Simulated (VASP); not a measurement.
InAg2:

```
In Ag
1.0
     3.04179    0.01884    0.05437
     0.03264    5.36529   -0.03437
     0.12442   -0.04541    7.12635
In Ag
2 4
Cartesian
  1.5595 2.6672 7.0645
  3.0451 0.0302 0.0932
  0.1089 1.8056 2.3795
  1.5519 4.4720 2.4377
  1.6555 0.8352 4.7572
  3.1802 3.5327 4.7514
```

* Program: VASP 6.6.1
* Task: relaxation of cell and atoms
* Functional: PBE
* Potentials or basis: VASP PAW PBE potentials, release 64 (In_d, Ag)
* Cutoff: 600 eV
* k mesh: 8 × 4 × 4
* Occupations: gaussian, width 0.2 eV
* Spin: no spin polarisation

At the start: pressure 2.9 GPa; volume 19.38 Å³/atom.

How do energy, volume and symmetry change on relaxing?

Over 17 steps the energy falls by 20.4 meV/atom and the volume is 20.16 Å³/atom (+4.0 %); space group P1 (No. 1, to 0.1 Å) before, C2/m (No. 12, to 0.1 Å).

The path:
```csv
step,energy change (eV),largest force (eV/Å),pressure (GPa),volume (Å³)
1,0.0000,0.2936,2.90,116.26
2,-0.0672,0.1958,-0.72,122.26
3,-0.0672,0.1977,-0.78,122.22
4,-0.0906,0.1725,-0.53,121.84
5,-0.1052,0.1299,-0.02,121.15
6,-0.1053,0.1340,-0.07,121.20
7,-0.1116,0.1101,0.07,120.92
8,-0.1159,0.0723,0.32,120.43
9,-0.1171,0.0490,-0.37,121.53
10,-0.1173,0.0559,-0.18,121.21
11,-0.1191,0.0460,-0.14,121.09
12,-0.1209,0.0440,-0.03,120.87
13,-0.1212,0.0469,0.02,120.76
14,-0.1221,0.0331,0.03,120.79
15,-0.1222,0.0302,0.03,120.80
16,-0.1222,0.0298,0.03,120.80
17,-0.1224,0.0168,-0.07,120.97
```

Final structure:
```yaml
crystal:
  lattice:
    - [3.17863, -0.00028, 0.00234]
    - [0.00124, 5.30864, 0.05662]
    - [0.00822, 0.07780, 7.16951]
  atoms:
    - { symbol: In, position: [0.50048, 0.50063, 0.00018] }
    - { symbol: In, position: [0.99748, 0.00083, 0.99984] }
    - { symbol: Ag, position: [0.00211, 0.33090, 0.34102] }
    - { symbol: Ag, position: [0.49998, 0.83080, 0.34063] }
    - { symbol: Ag, position: [0.50127, 0.16821, 0.65911] }
    - { symbol: Ag, position: [0.99868, 0.66863, 0.65922] }
```

The PBE cell relaxation behind this (6 atoms in its input) needed 45 min of wall time on one MPI rank of Intel Xeon 6975P-C (Granite Rapids). Command: `mpirun -np 1 vasp_std > vasp.out`. The host was shared, so the time is rough.
